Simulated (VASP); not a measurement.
# Mn (Im-3m) in VASP: notebook, part 2 of 2

VASP 6.6.1. The steps go on from the part before.

**4. Single point, BLYP (volume scaled by 1.08)**

INCAR

```
PREC = Accurate
ENCUT = 520
EDIFF = 1E-7
ISMEAR = -1
SIGMA = 0.1
LREAL = False
LASPH = True
NELM = 60
ALGO = Normal
ISIF = 2
LWAVE = False
LCHARG = True
GGA = B5
ALDAX = 1.0
AGGAX = 1.0
AGGAC = 1.0
ALDAC = 0.0
LELF = True
LVHAR = True
NBANDS = 12
```

KPOINTS

```
Automatic mesh
0
Gamma
  18 18 18
```

POSCAR

```
Mn
1.0
   -1.4465745114      1.4465745114      1.4465745114
    1.4465745114     -1.4465745114      1.4465745114
    1.4465745114      1.4465745114     -1.4465745114
Mn
1
Direct
    0.0000000000      0.0000000000      0.0000000000
```

Potentials or basis: VASP PAW PBE potentials, release 64 (Mn_pv).

Started as:

```console
cat potpaw_PBE.64/Mn_pv/POTCAR > POTCAR
mpirun -np 1 vasp_std > vasp.out
```

OUTCAR:

```text
PREC = Accurate
   ENCUT = 520
   EDIFF = 1E-7
   ISMEAR = -1
   LREAL = False
   LASPH = True
   NELM = 60
   ISIF = 2
   GGA = B5

 ion  position               nearest neighbor table
   1  0.000  0.000  0.000-

  LATTYP: Found a body centered cubic cell.
 ALAT       =     2.8931490228

  Lattice vectors:

 A1 = (  -1.4465745114,   1.4465745114,   1.4465745114)
 A2 = (   1.4465745114,  -1.4465745114,   1.4465745114)
 A3 = (   1.4465745114,   1.4465745114,  -1.4465745114)

Analysis of symmetry for initial positions (statically):
=====================================================================
 Subroutine PRICEL returns:
 Original cell was already a primitive cell.

 Routine SETGRP: Setting up the symmetry group for a
 body centered cubic supercell.

 Subroutine GETGRP returns: Found 48 space group operations
 (whereof 48 operations were pure point group operations)
 out of a pool of 48 trial point group operations.

The static configuration has the point symmetry O_h .

Analysis of symmetry for dynamics (positions and initial velocities):
=====================================================================
 Subroutine PRICEL returns:
 Original cell was already a primitive cell.

 Routine SETGRP: Setting up the symmetry group for a
 body centered cubic supercell.

 Subroutine GETGRP returns: Found 48 space group operations
 (whereof 48 operations were pure point group operations)
 out of a pool of 48 trial point group operations.

The dynamic configuration has the point symmetry O_h .

 Subroutine INISYM returns: Found 48 space group operations
 (whereof 48 operations are pure point group operations),
 and found     1 'primitive' translations

----------------------------------------------------------------------------------------

                                     Primitive cell
[... 112 lines left out ...]
  Thomas-Fermi vector in A             =   2.760799
   LORBIT       =      0    0 simple, 1 ext, 2 COOP (PROOUT), +10 PAW based schemes
   GGA     = B5    functional components
   LHFCALC =     F    Hartree Fock is set to
   AEXX    =    0.0000 exact exchange contribution
   IVDW    =     0    specifies the selected vdW correction
   LEPSILON=     F    determine dielectric tensor
   LRPA    =     F    only Hartree local field effects (RPA)
 non-spin polarized calculation
  energy-cutoff  :      520.00
  volume of cell :       12.11
 maximum number of plane-waves:       338
   NGX =  9   NGY =  9   NGZ =  9

 number of electron      12.9999985 magnetization

 Free energy of the ion-electron system (eV)
  ---------------------------------------------------
  ext. energy  EPLUGINS =         0.00000000
  ---------------------------------------------------
  free energy    TOTEN  =        -7.66027323 eV

  energy without entropy =       -7.57474319  energy(sigma->0) =       -7.61750821

 E-fermi :   9.6400     XC(G=0): -12.7463

 val. band max:        9.6367064423   @ k =   0.2222   0.0556   0.0000
 cond. band min:       9.6401692656   @ k =   0.1667   0.1111   0.0000
 fundamental gap:      0.0034628233
 Fermi energy:         9.6399959114

 k-point     1 :       0.0000    0.0000    0.0000
  band No.  band energies     occupation
      1     -38.1823      2.00000
      2     -38.1823      2.00000
      3     -38.1823      2.00000
      4       1.7920      2.00000
      5       8.2516      2.00000
      6       8.2516      2.00000
      7       8.2516      2.00000
      8       9.9618      0.07701
      9       9.9618      0.07700
     10      32.6755      0.00000
     11      32.6755      0.00000
     12      32.6755      0.00000
[... 331 lines left out ...]
 k-point    24 :       0.3889    0.1111    0.0000
  band No.  band energies     occupation
      1     -38.6712      2.00000
      2     -38.3666      2.00000
      3     -38.2057      2.00000
      4       5.6536      2.00000
      5       7.1196      2.00000
      6       8.9129      1.99861
      7       9.8689      0.18401
      8      10.4257      0.00077
      9      12.2293      0.00000
     10      18.4838      0.00000
     11      25.5337      0.00000
     12      28.6287      0.00000

 [... further k-points ...]

------------------------ aborting loop because EDIFF is reached ----------------------------------------

  FORCE on cell =-STRESS in cart. coord.  units (eV):
  Direction    XX          YY          ZZ          XY          YZ          ZX
  --------------------------------------------------------------------------------------
  -------------------------------------------------------------------------------------
  Total       -1.1978346     -1.1978346     -1.1978346      0.0000000     -0.0000000     -0.0000000
  in kB     -158.4984520   -158.4984520   -158.4984520      0.0000000     -0.0000000     -0.0000000
  external PRESSURE =    -158.4984520 kB  Pullay stress =       0.0000000 kB

 VOLUME and BASIS-vectors are now :
 -----------------------------------------------------------------------------
  energy-cutoff  :      520.00
  volume of cell :       12.11
      direct lattice vectors                 reciprocal lattice vectors
    -1.446574511  1.446574511  1.446574511     0.000000000  0.345644138  0.345644138
     1.446574511 -1.446574511  1.446574511     0.345644138  0.000000000  0.345644138
     1.446574511  1.446574511 -1.446574511     0.345644138  0.345644138  0.000000000

 POSITION                                       TOTAL-FORCE (eV/Angst)
 -----------------------------------------------------------------------------------
      0.00000      0.00000      0.00000        -0.000000      0.000000     -0.000000
 -----------------------------------------------------------------------------------
    total drift:                                0.000000     -0.000000      0.000000

  FREE ENERGIE OF THE ION-ELECTRON SYSTEM (eV)
  ---------------------------------------------------
  free  energy   TOTEN  =        -7.6602732338 eV

  energy  without entropy=       -7.5747431889  energy(sigma->0) =       -7.61750821
```

It took 24 s on 1 thread of Intel Xeon Platinum 8375C at 2.90GHz (Ice Lake), shared host; peak memory 0.14 GiB.

What came out:

* Free energy: -7.6603 eV
* Pressure: -15.8 GPa

Levels at points of the mesh, in eV from the Fermi level:
| k point | band 3 | band 4 | band 5 | band 6 | band 7 | band 8 | band 9 | band 10 |
| --- | --- | --- | --- | --- | --- | --- | --- | --- |
| (0.00, 0.00, 0.00) | -47.82 | -7.85 | -1.39 | -1.39 | -1.39 | 0.32 | 0.32 | 23.04 |
| (0.50, 0.00, 0.00) | -47.82 | -4.24 | -2.59 | 0.28 | 0.55 | 0.81 | 1.59 | 8.14 |
| (0.50, 0.50, 0.50) | -48.19 | -3.96 | -3.96 | 1.29 | 1.29 | 1.29 | 9.81 | 9.81 |

Caveat: the PAW data sets were made with another functional, which shifts forces and pressure a little; the run has no spin polarisation. Spin polarisation is off, so any magnetic state and its effect on volume and gap are missing.

**5. Overview**

```tsv
cell	gap on the mesh (eV)	pressure (GPa)
a = 2.442 Å, angles 109.5°, 1 atom	none	0.1
a = 2.474 Å, angles 109.5°, 1 atom	none	-8.8
a = 2.506 Å, angles 109.5°, 1 atom	none	-15.8
```

Alike in all rows: task single point; level BLYP; potentials or basis VASP PAW PBE potentials, release 64 (Mn_pv); no spin polarisation; k mesh 18 × 18 × 18; cutoff (eV) 520; smearing fermi-dirac 0.1 eV.

Caveats: the PAW data sets were made with another functional, which shifts forces and pressure a little; the run has no spin polarisation.

Total energies depend on the potentials used, so only differences within one code and one set of settings carry meaning.
